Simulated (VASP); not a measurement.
# CO2 (Pa-3) in VASP: notebook

The runs below take CO2 through single point, relaxation of cell and atoms, with PBE+D3(BJ).

All numbers are computed with VASP 6.6.1; they aren't measurements. Logs are shortened: lines on timing, memory, paths and dates and some standing lists are left out, and cuts for length are marked.

### 1 The cell of the first run

The structure is cubic, space group Pa-3 (No. 205). The conventional cell has a = 5.430 Å, b = 5.430 Å, c = 5.430 Å, α = 90.00°, β = 90.00°, γ = 90.00°. Within 1.6 Å of C (site symmetry -3) lie 2 O at 1.17 Å. Within 1.6 Å of O (site symmetry 3) lie 1 C at 1.17 Å.

### 2 Single point, PBE+D3(BJ)

Contents of INCAR:

```
  ALGO = Normal
  EDIFF = 1E-6
  ENCUT = 1340
  GGA = PE
  GGA_COMPAT = False
  ISIF = 2
  ISMEAR = 0
  IVDW = 12
  LASPH = True
  LCHARG = True
  LELF = True
  LREAL = False
  LVHAR = True
  LWAVE = False
  NBANDS = 44
  NELM = 120
  PREC = Accurate
  SIGMA = 0.01
```

Contents of KPOINTS:

```
k-points
0
Gamma
  4 4 4
```

Contents of POSCAR:

```
CO2
1.0
    5.4298801064      0.0000000000      0.0000000000
    0.0000000000      5.4298801064      0.0000000000
    0.0000000000      0.0000000000      5.4298801064
C O
4 8
Direct
    0.0000000000      0.0000000000      0.0000000000
    0.5000000000      0.0000000000      0.5000000000
    0.5000000000      0.5000000000      0.0000000000
    0.0000000000      0.5000000000      0.5000000000
    0.1241223292      0.1241223292      0.1241223292
    0.3758776708      0.8758776708      0.6241223292
    0.6241223292      0.3758776708      0.8758776708
    0.8758776708      0.6241223292      0.3758776708
    0.8758776708      0.8758776708      0.8758776708
    0.6241223292      0.1241223292      0.3758776708
    0.3758776708      0.6241223292      0.1241223292
    0.1241223292      0.3758776708      0.6241223292
```

Potentials or basis: VASP PAW PBE potentials, release 64 (C_h, O_h).

Launch:

```
$ cat potpaw_PBE.64/C_h/POTCAR potpaw_PBE.64/O_h/POTCAR > POTCAR
$ mpirun -np 1 vasp_std > vasp.out
```

OUTCAR:

```text
EDIFF = 1E-6
   ENCUT = 1340
   GGA = PE
   ISIF = 2
   ISMEAR = 0
   IVDW = 12
   LASPH = True
   LREAL = False
   NELM = 120
   PREC = Accurate
 IVDW          = 12

 ion  position               nearest neighbor table
   1  0.000  0.000  0.000-   5 1.17   9 1.17
   2  0.500  0.000  0.500-   6 1.17  10 1.17
   3  0.500  0.500  0.000-   7 1.17  11 1.17
   4  0.000  0.500  0.500-   8 1.17  12 1.17
   5  0.124  0.124  0.124-   1 1.17
   6  0.376  0.876  0.624-   2 1.17
   7  0.624  0.376  0.876-   3 1.17
   8  0.876  0.624  0.376-   4 1.17
   9  0.876  0.876  0.876-   1 1.17
  10  0.624  0.124  0.376-   2 1.17
  11  0.376  0.624  0.124-   3 1.17
  12  0.124  0.376  0.624-   4 1.17

  LATTYP: Found a simple cubic cell.
 ALAT       =     5.4298801064

  Lattice vectors:

 A1 = (   5.4298801064,   0.0000000000,   0.0000000000)
 A2 = (   0.0000000000,   5.4298801064,   0.0000000000)
 A3 = (   0.0000000000,   0.0000000000,   5.4298801064)

Analysis of symmetry for initial positions (statically):
=====================================================================
 Subroutine PRICEL returns:
 Original cell was already a primitive cell.

 Routine SETGRP: Setting up the symmetry group for a
 simple cubic supercell.

 Subroutine GETGRP returns: Found 24 space group operations
 (whereof  6 operations were pure point group operations)
 out of a pool of 48 trial point group operations.

The static configuration has the point symmetry S_6 .
 The point group associated with its full space group is T_h .

Analysis of symmetry for dynamics (positions and initial velocities):
=====================================================================
 Subroutine PRICEL returns:
 Original cell was already a primitive cell.

 Routine SETGRP: Setting up the symmetry group for a
 simple cubic supercell.

 Subroutine GETGRP returns: Found 24 space group operations
 (whereof  6 operations were pure point group operations)
 out of a pool of 48 trial point group operations.

The dynamic configuration has the point symmetry S_6 .
 The point group associated with its full space group is T_h .

 Subroutine INISYM returns: Found 24 space group operations
 (whereof  6 operations are pure point group operations),
 and found     1 'primitive' translations

----------------------------------------------------------------------------------------

                                     Primitive cell

  volume of cell :     160.0924

  direct lattice vectors                    reciprocal lattice vectors
     5.429880106  0.000000000  0.000000000     0.184166129  0.000000000  0.000000000
     0.000000000  5.429880106  0.000000000     0.000000000  0.184166129  0.000000000
     0.000000000  0.000000000  5.429880106     0.000000000  0.000000000  0.184166129

  length of vectors
     5.429880106  5.429880106  5.429880106     0.184166129  0.184166129  0.184166129

  position of ions in fractional coordinates (direct lattice)
     0.000000000  0.000000000  0.000000000
     0.500000000  0.000000000  0.500000000
     0.500000000  0.500000000  0.000000000
     0.000000000  0.500000000  0.500000000
     0.124122329  0.124122329  0.124122329
     0.375877671  0.875877671  0.624122329
     0.624122329  0.375877671  0.875877671
     0.875877671  0.624122329  0.375877671
     0.875877671  0.875877671  0.875877671
     0.624122329  0.124122329  0.375877671
     0.375877671  0.624122329  0.124122329
     0.124122329  0.375877671  0.624122329

  ion indices of the primitive-cell ions
   primitive index   ion index
                 1           1
                 2           2
                 3           3
                 4           4
                 5           5
                 6           6
                 7           7
                 8           8
                 9           9
                10          10
                11          11
                12          12

----------------------------------------------------------------------------------------

 KPOINTS: k-points

Automatic generation of k-mesh.
[... 47 lines left out ...]
   LEPSILON=     F    determine dielectric tensor
   LRPA    =     F    only Hartree local field effects (RPA)
 non-spin polarized calculation
 Gauss-broadening in eV      SIGMA  =   0.01
  energy-cutoff  :     1340.00
  volume of cell :      160.09
 maximum number of plane-waves:     17892
 NGX is ok and might be reduce to    70

 number of electron      64.0000002 magnetization

 Free energy of the ion-electron system (eV)
  ---------------------------------------------------
  ext. energy  EPLUGINS =         0.00000000
  ---------------------------------------------------
  free energy    TOTEN  =       -92.98108763 eV

  energy without entropy =      -92.98108763  energy(sigma->0) =      -92.98108763

 E-fermi :  -2.3400     XC(G=0):  -8.3562

 val. band max:       -2.4561376806   @ k =   0.0000   0.0000   0.0000
 cond. band min:       4.4553026478   @ k =   0.0000   0.0000   0.0000
 fundamental gap:      6.9114403284
 Fermi energy:        -2.3400071456

 k-point     1 :       0.0000    0.0000    0.0000
  band No.  band energies     occupation
      1     -23.1218      2.00000
      2     -22.8186      2.00000
      3     -22.8186      2.00000
      4     -22.8186      2.00000
      5     -21.9227      2.00000
      6     -21.9227      2.00000
[... 36 lines left out ...]
     43       8.7112      0.00000
     44       8.7112      0.00000

 k-point     2 :       0.2500    0.0000    0.0000
  band No.  band energies     occupation
      1     -23.0811      2.00000
      2     -22.8675      2.00000
      3     -22.8183      2.00000
      4     -22.8183      2.00000
      5     -21.9196      2.00000
      6     -21.9188      2.00000
[... 415 lines left out ...]
 k-point    11 :       0.5000    0.5000    0.5000
  band No.  band energies     occupation
      1     -22.8938      2.00000
      2     -22.8938      2.00000
      3     -22.8938      2.00000
      4     -22.8938      2.00000
      5     -21.9049      2.00000
      6     -21.9049      2.00000
[... 36 lines left out ...]
     43       7.4665      0.00000
     44       7.4665      0.00000

------------------------ aborting loop because EDIFF is reached ----------------------------------------

 Edisp (eV)   -0.94698

 E8    (eV) :    -0.2448

  FORCE on cell =-STRESS in cart. coord.  units (eV):
  Direction    XX          YY          ZZ          XY          YZ          ZX
  --------------------------------------------------------------------------------------
  -------------------------------------------------------------------------------------
  Total       1.44034     1.44034     1.44034    -0.00000    -0.00000    -0.00000
  in kB      14.41465    14.41465    14.41465    -0.00000    -0.00000    -0.00000
  external pressure =       14.41 kB  Pullay stress =        0.00 kB

 VOLUME and BASIS-vectors are now :
 -----------------------------------------------------------------------------
  energy-cutoff  :     1340.00
  volume of cell :      160.09
      direct lattice vectors                 reciprocal lattice vectors
     5.429880106  0.000000000  0.000000000     0.184166129  0.000000000  0.000000000
     0.000000000  5.429880106  0.000000000     0.000000000  0.184166129  0.000000000
     0.000000000  0.000000000  5.429880106     0.000000000  0.000000000  0.184166129

 POSITION                                       TOTAL-FORCE (eV/Angst)
 -----------------------------------------------------------------------------------
      0.00000      0.00000      0.00000         0.000000     -0.000000     -0.000000
      2.71494      0.00000      2.71494         0.000000     -0.000000     -0.000000
      2.71494      2.71494      0.00000         0.000000     -0.000000     -0.000000
      0.00000      2.71494      2.71494         0.000000     -0.000000     -0.000000
      0.67397      0.67397      0.67397         0.002700      0.002700      0.002700
      2.04097      4.75591      3.38891        -0.002700     -0.002700      0.002700
      3.38891      2.04097      4.75591         0.002700     -0.002700     -0.002700
      4.75591      3.38891      2.04097        -0.002700      0.002700     -0.002700
      4.75591      4.75591      4.75591        -0.002700     -0.002700     -0.002700
      3.38891      0.67397      2.04097         0.002700      0.002700     -0.002700
      2.04097      3.38891      0.67397        -0.002700      0.002700      0.002700
      0.67397      2.04097      3.38891         0.002700     -0.002700      0.002700
 -----------------------------------------------------------------------------------
    total drift:                               -0.000000     -0.000000      0.000000

  FREE ENERGIE OF THE ION-ELECTRON SYSTEM (eV)
  ---------------------------------------------------
  free  energy   TOTEN  =       -93.9280712894 eV

  energy  without entropy=      -93.9280712894  energy(sigma->0) =      -93.92807129
```

Run time: 5 min. Hardware: 1 thread of Intel Xeon Platinum 8488C (Sapphire Rapids), shared host; peak memory 0.8 GiB.

Results:

* Free energy: -93.9281 eV
* Pressure: 1.4 GPa
* Largest force: 0.005 eV/Å
* Band gap on the k mesh: 6.91 eV
* Dispersion energy per atom: -0.079 eV

Forces in eV/Å, atoms in the order of the input:
```
C    0.000  0.000  0.000
C    0.000  0.000  0.000
C    0.000  0.000  0.000
C    0.000  0.000  0.000
O    0.003  0.003  0.003
O   -0.003 -0.003  0.003
O    0.003 -0.003 -0.003
O   -0.003  0.003 -0.003
O   -0.003 -0.003 -0.003
O    0.003  0.003 -0.003
O   -0.003  0.003  0.003
O    0.003 -0.003  0.003
```

A k mesh can miss the band edges.

### 3 Relaxation of cell and atoms, PBE+D3(BJ), target pressure 5.9 GPa, at which the enthalpy is minimised

This run uses another cell than the first one, of 11.41 Å³/atom.

Contents of INCAR:

```
ALGO = Normal
EDIFF = 1E-6
EDIFFG = -0.002
ENCUT = 600
GGA = PE
IBRION = 2
ISIF = 3
ISMEAR = 0
IVDW = 12
LASPH = T
LCHARG = F
LREAL = F
LWAVE = F
NELM = 80
NSW = 80
PREC = Accurate
PSTRESS = 59.0
SIGMA = 0.01
```

Contents of KPOINTS:

```
k-points
0
Gamma
  6 6 6
```

Contents of POSCAR:

```
CO2
1.0
    5.1542546098      0.0000000000      0.0000000000
    0.0000000000      5.1542546098      0.0000000000
    0.0000000000      0.0000000000      5.1542546098
C O
4 8
Direct
    0.0000000000      0.0000000000      0.0000000000
    0.5000000000      0.0000000000      0.5000000000
    0.5000000000      0.5000000000      0.0000000000
    0.0000000000      0.5000000000      0.5000000000
    0.1304650962      0.1304650962      0.1304650962
    0.3695349038      0.8695349038      0.6304650962
    0.6304650962      0.3695349038      0.8695349038
    0.8695349038      0.6304650962      0.3695349038
    0.8695349038      0.8695349038      0.8695349038
    0.6304650962      0.1304650962      0.3695349038
    0.3695349038      0.6304650962      0.1304650962
    0.1304650962      0.3695349038      0.6304650962
```

Potentials or basis: VASP PAW PBE potentials, release 64 (C, O).

Launch:

```
$ cat potpaw_PBE.64/C/POTCAR potpaw_PBE.64/O/POTCAR > POTCAR
$ mpirun -np 1 vasp_std > vasp.out
```

It took 15 min on 1 thread of AMD EPYC (Zen 3), shared host; peak memory 0.31 GiB.

The run converged. Its results:

```yaml
Free_energy: -92.3351 eV
Relaxed_volume: 11.25 Å³/atom
Relaxed_cell: a = 5.130 Å, b = 5.130 Å, c = 5.130 Å, α = 90.00°, β = 90.00°, γ = 90.00°
Space_group_after_relaxing_to_0.1_Å: Pa-3 (No. 205)
Energy_change_on_relaxing_the_run_minimises_the_enthalpy: +4.4 meV/atom
Ionic_steps: 10
Pressure_after_relaxing: 5.9 GPa
Band_gap_on_the_k_mesh: 7.10 eV
Dispersion_energy_per_atom: -0.096 eV
```

Step by step:
```tsv
step	energy change (eV)	largest force (eV/Å)	pressure (GPa)	volume (Å³)
1	0.0000	0.6243	7.48	136.93
2	0.2823	2.9054	-5.32	139.18
3	-0.0255	0.0164	5.37	137.27
4	-0.0252	0.0294	5.37	137.26
5	-0.0056	0.0241	5.51	136.67
6	0.0469	0.0122	5.88	135.18
7	0.0552	0.0093	5.94	134.95
8	0.0535	0.0108	5.93	135.00
9	0.0526	0.0755	5.61	135.03
10	0.0534	0.0004	5.89	135.00
```

Final structure:
```
C O
1.0
     5.12994    0.00000    0.00000
     0.00000    5.12994    0.00000
     0.00000    0.00000    5.12994
C O
4 8
Direct
  0.00000 0.00000 0.00000
  0.50000 0.00000 0.50000
  0.50000 0.50000 0.00000
  0.00000 0.50000 0.50000
  0.13170 0.13170 0.13170
  0.36830 0.86830 0.63170
  0.63170 0.36830 0.86830
  0.86830 0.63170 0.36830
  0.86830 0.86830 0.86830
  0.63170 0.13170 0.36830
  0.36830 0.63170 0.13170
  0.13170 0.36830 0.63170
```

Levels at points of the mesh, in eV from the valence-band top:
| k point | band 29 | band 30 | band 31 | band 32 | band 33 | band 34 | band 35 | band 36 |
| --- | --- | --- | --- | --- | --- | --- | --- | --- |
| (0.00, 0.00, 0.00) | -0.37 | -0.37 | 0.00 | 0.00 | 7.10 | 7.55 | 7.55 | 7.55 |
| (0.50, 0.00, 0.00) | -0.54 | -0.54 | -0.11 | -0.11 | 7.49 | 7.49 | 7.86 | 7.86 |
| (0.50, 0.50, 0.00) | -0.47 | -0.47 | -0.47 | -0.47 | 7.50 | 7.50 | 7.50 | 7.50 |
| (0.50, 0.50, 0.50) | -0.57 | -0.57 | -0.57 | -0.57 | 7.43 | 7.43 | 7.43 | 7.43 |

Caveat: the cell is relaxed towards a set pressure, so the run minimises the enthalpy, not the energy. A k mesh can miss the band edges.

### 4 Single point, PBE+D3(BJ)

This run uses another cell than the first one, of 11.41 Å³/atom.

Contents of INCAR:

```
ALGO     = Normal         # electronic algorithm
EDIFF    = 1E-6           # SCF threshold, eV
ENCUT    = 520            # plane-wave cutoff, eV
GGA      = PE             # functional
ISIF     = 2              # what is computed and relaxed
ISMEAR   = 0              # smearing method
IVDW     = 12             # dispersion correction
LASPH    = T              # aspherical terms in the spheres
LCHARG   = T              # write CHGCAR
LELF     = T              # ELF
LREAL    = F              # projectors in reciprocal space
LVHAR    = T            
LWAVE    = F              # write WAVECAR
NBANDS   = 44             # bands
NELM     = 80             # most SCF steps
PREC     = Accurate       # precision mode
SIGMA    = 0.1            # smearing width, eV
```

Contents of KPOINTS:

```
k-points
0
Gamma
  4 4 4
```

POSCAR is that of step 3.

Launch:

```
$ cat potpaw_PBE.64/C/POTCAR potpaw_PBE.64/O/POTCAR > POTCAR
$ mpirun -np 1 vasp_std > vasp.out
```

It took 50 s on 1 thread of Oxide Virtual Turin-like, shared host; peak memory 0.22 GiB.

It converged, with:

- Free energy: -92.3480 eV
- Pressure: 7.8 GPa
- Largest force: 0.651 eV/Å
- Band gap on the k mesh: 7.14 eV
- Dispersion energy per atom: -0.094 eV

Forces on the atoms (eV/Å):
```
C    0.000  0.000  0.000
C    0.000  0.000  0.000
C    0.000  0.000  0.000
C    0.000  0.000  0.000
O    0.376  0.376  0.376
O   -0.376 -0.376  0.376
O    0.376 -0.376 -0.376
O   -0.376  0.376 -0.376
O   -0.376 -0.376 -0.376
O    0.376  0.376 -0.376
O   -0.376  0.376  0.376
O    0.376 -0.376  0.376
```

Levels at points of the mesh, in eV from the valence-band top:
```
           k point  band 30  band 31  band 32  band 33  band 34  band 35
(0.00, 0.00, 0.00)    -0.35     0.00     0.00     7.14     7.68     7.68
(0.50, 0.00, 0.00)    -0.52    -0.11    -0.11     7.62     7.62     7.98
(0.50, 0.50, 0.00)    -0.45    -0.45    -0.45     7.62     7.62     7.62
(0.50, 0.50, 0.50)    -0.55    -0.55    -0.55     7.57     7.57     7.57
```

Caveat: the cell stands under pressure. A k mesh can miss the band edges.

### 5 Single point, PBE+D3(BJ)

This run uses another cell than the first one, of 11.39 Å³/atom.

Contents of INCAR:

```
ALGO = Normal
EDIFF = 1E-6
ENCUT = 520
GGA = PE
ISIF = 2
ISMEAR = 0
IVDW = 12
LASPH = True
LCHARG = True
LELF = True
LREAL = False
LVHAR = True
LWAVE = False
NBANDS = 44
NELM = 60
PREC = Accurate
SIGMA = 0.01
```

Contents of KPOINTS:

```
k-points
0
Gamma
  6 6 6
```

Contents of POSCAR:

```
CO2
1.0
    5.1517661393      0.0000000000      0.0000000000
    0.0000000000      5.1517661393      0.0000000000
    0.0000000000      0.0000000000      5.1517661393
C O
4 8
Direct
    0.0000000000      0.0000000000      0.0000000000
    0.5000000000      0.0000000000      0.5000000000
    0.5000000000      0.5000000000      0.0000000000
    0.0000000000      0.5000000000      0.5000000000
    0.1305277931      0.1305277931      0.1305277931
    0.3694722069      0.8694722069      0.6305277931
    0.6305277931      0.3694722069      0.8694722069
    0.8694722069      0.6305277931      0.3694722069
    0.8694722069      0.8694722069      0.8694722069
    0.6305277931      0.1305277931      0.3694722069
    0.3694722069      0.6305277931      0.1305277931
    0.1305277931      0.3694722069      0.6305277931
```

Launch:

```
$ cat potpaw_PBE.64/C/POTCAR potpaw_PBE.64/O/POTCAR > POTCAR
$ mpirun -np 1 vasp_std > vasp.out
```

It took 88 s on 1 thread of Oxide Virtual Turin-like, shared host; peak memory 0.25 GiB.

The run converged. Its results:

* Free energy: -92.3406 eV
* Pressure: 7.8 GPa
* Largest force: 0.648 eV/Å
* Band gap on the k mesh: 7.14 eV
* Dispersion energy per atom: -0.094 eV

Forces on the atoms (eV/Å):
```
C    0.000  0.000  0.000
C    0.000  0.000  0.000
C    0.000  0.000  0.000
C    0.000  0.000  0.000
O    0.374  0.374  0.374
O   -0.374 -0.374  0.374
O    0.374 -0.374 -0.374
O   -0.374  0.374 -0.374
O   -0.374 -0.374 -0.374
O    0.374  0.374 -0.374
O   -0.374  0.374  0.374
O    0.374 -0.374  0.374
```

Levels at points of the mesh, in eV from the valence-band top:
```csv
k point,band 28,band 29,band 30,band 31,band 32,band 33,band 34,band 35,band 36,band 37
"(0.00, 0.00, 0.00)",-0.35,-0.35,-0.35,0.00,0.00,7.14,7.68,7.68,7.68,8.18
"(0.50, 0.00, 0.00)",-0.67,-0.52,-0.52,-0.11,-0.11,7.62,7.62,7.98,7.98,8.38
"(0.50, 0.50, 0.00)",-0.58,-0.45,-0.45,-0.45,-0.45,7.62,7.62,7.62,7.62,8.64
"(0.50, 0.50, 0.50)",-0.61,-0.55,-0.55,-0.55,-0.55,7.57,7.57,7.57,7.57,8.99
```

Caveat: the cell stands under pressure.

### 6 Summary

| task | potentials or basis | cell | k mesh | cutoff (eV) | smearing | gap on the mesh (eV) | pressure (GPa) | largest force (eV/Å) |
| --- | --- | --- | --- | --- | --- | --- | --- | --- |
| single point | VASP PAW PBE potentials, release 64 (C_h, O_h) | a = 5.430 Å, 12 atoms, atomic positions A | 4 × 4 × 4 | 1340 | gaussian 0.01 eV | 6.91 | 1.4 | - |
| relaxation of cell and atoms | VASP PAW PBE potentials, release 64 (C, O) | relaxed to 5.9 GPa from a = 5.154 Å, 12 atoms, atomic positions B | 6 × 6 × 6 | 600 | gaussian 0.01 eV | 7.10 | 5.9 | - |
| single point | VASP PAW PBE potentials, release 64 (C, O) | a = 5.154 Å, 12 atoms, atomic positions B | 4 × 4 × 4 | 520 | gaussian 0.1 eV | 7.14 | 7.8 | 0.65 |
| single point | VASP PAW PBE potentials, release 64 (C, O) | a = 5.152 Å, 12 atoms, atomic positions B | 6 × 6 × 6 | 520 | gaussian 0.01 eV | 7.14 | 7.8 | 0.65 |

Alike in all rows: level PBE+D3(BJ); no spin polarisation.

Caveats: the cell stands under pressure (at least some runs); the cell is relaxed towards a set pressure, so the run minimises the enthalpy, not the energy (at least some runs).

Absolute energies hang on the potentials; compare differences alone.
